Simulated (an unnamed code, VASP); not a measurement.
One calculation of C, two programs

INCAR

```
ALGO = Normal
EDIFF = 1E-6
ENCUT = 520
GGA = CA
ISIF = 2
ISMEAR = 0
LASPH = True
LCHARG = False
LREAL = False
LWAVE = False
NBANDS = 11
NELM = 80
PREC = Accurate
SIGMA = 0.05
```

The input KPOINTS:

```
k-points
0
Gamma
  12 12 12
```

File POSCAR:

```
C
1.0
    0.0000000000      1.7374637683      1.7798578843
    1.7374637683      0.0000000000      1.7798578843
    1.7374637683      1.7374637683      0.0000000000
C
2
Direct
    0.5000000000      0.5000000000      0.5000000000
    0.7500000000      0.7500000000      0.7500000000
```

Input for the unnamed code:

```yaml
crystal:
  lattice:
    - [0.0, 1.7374637683, 1.7798578843]
    - [1.7374637683, 0.0, 1.7798578843]
    - [1.7374637683, 1.7374637683, 0.0]
  atoms:
    - { symbol: C, position: [0.5, 0.5, 0.5] }
    - { symbol: C, position: [0.75, 0.75, 0.75] }
basis:
  ecutwfc: 520.0
kpoints:
  mp_grid: { grid: [12, 12, 12] }
hamiltonian:
  xc: lda
  pseudopotentials: { kind: paw, paw: { folder: soft_1 } }
scf:
  occupations: { method: gaussian, width: 0.05 }
output:
  forces: true
  stress: true
  eigenvalues: true
```

Alike in both runs: task single point; functional LDA; k mesh 12 × 12 × 12; occupations gaussian, width 0.05 eV; no spin polarisation.

|  | VASP | unnamed code |
| --- | --- | --- |
| version | VASP 6.6.1 | unnamed code |
| potentials or method | VASP PAW LDA potentials, release 64 (C), cutoff 520 eV | scalar-relativistic, plane waves, PAW |
| valence electrons in the cell | 8 | 8 |

```csv
,VASP,unnamed code,unnamed code less VASP
gap on the k mesh at the Fermi level (eV),3.94,3.95,+0.008
least direct gap on the mesh (eV),5.47,5.47,-0.002
pressure (GPa),13.8,11.9,-1.83
"traceless stress, the component that is largest in VASP (GPa)",-16.13,-16.15,-0.027
```

LDA's correlation is that of Perdew and Zunger in VASP and of Perdew and Wang (1992) in the unnamed code.

Run times:

- unnamed code: 1.1 s of wall time on 1 thread of an Arm Neoverse V2, started by `dft run input.yaml --threads 1 --pin off --max-ram 2048MiB --backend cpu --events-out ev --progress --plain --runs-dir out`.

Each run was timed once on a host shared with other jobs, which can slow it. A run may also have computed things that aren't shown. The unnamed code was a development build.
